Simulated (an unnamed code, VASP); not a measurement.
# One calculation of Ge2Sb2Te, two programs

```
Ge Sb Te
1.0
     4.49238    0.00000    0.00000
    -2.24619    3.89051    0.00000
     0.00000    0.00000    8.57483
Ge Sb Te
2 2 1
Cartesian
  0.0000 0.0000 7.3312
  0.0000 0.0000 1.2436
  0.0000 2.5937 4.2874
  2.2462 1.2968 4.2874
  0.0000 0.0000 4.2874
```

Alike in both runs: task relaxation of cell and atoms; functional PBE; k mesh 4 × 4 × 2; occupations gaussian, width 0.2 eV; no spin polarisation.

```csv
,VASP,unnamed code
version,VASP 6.6.1,unnamed code
potentials or method,"VASP PAW PBE potentials, release 64 (Ge_d, Sb, Te), cutoff 500 eV","scalar-relativistic, plane waves, PAW"
valence electrons in the cell,44,74
```

VASP gave:

- gap on the k mesh at the Fermi level, each at its own relaxed structure (eV): none
- relaxed volume (Å³/atom): 44.36
- relaxed length of the cell vector where the two differ most in proportion (Å): 8.269

Task: Estimate the unnamed code's values.

Result: gap on the k mesh at the Fermi level, each at its own relaxed structure (eV): none; relaxed volume (Å³/atom): 43.62; relaxed length of the cell vector where the two differ most in proportion (Å): 8.206.

A gap of «none» marks a metal or a gap that the smearing closes. VASP's potentials hold 44 valence electrons a cell and the unnamed code's 74, so a difference there can come from the potentials and not from the codes.

The k mesh is coarse, so the values compare programs but aren't converged. Spin-orbit coupling is off throughout. Noted on VASP's run: the volume moved by over 15 %.

Time and hardware:

|  | VASP | unnamed code |
| --- | --- | --- |
| wall time | not given | 48 s |
| run on | 1 core | 1 thread |
| processor | Intel Xeon 8259CL | Intel Xeon Platinum 8488C (Sapphire Rapids) |
| launch command | `mpirun -np 1 vasp_std > vasp.out` | `dft run input.yaml --threads 1 --pin off --max-ram 2560MiB --backend cpu --events-out ev --progress --plain --runs-dir out` |

Each run was timed once on a host shared with other jobs, which can slow it. The unnamed code's time covers its whole relaxation, of 10 steps. The unnamed code was a development build. These times show the scale of the cost.
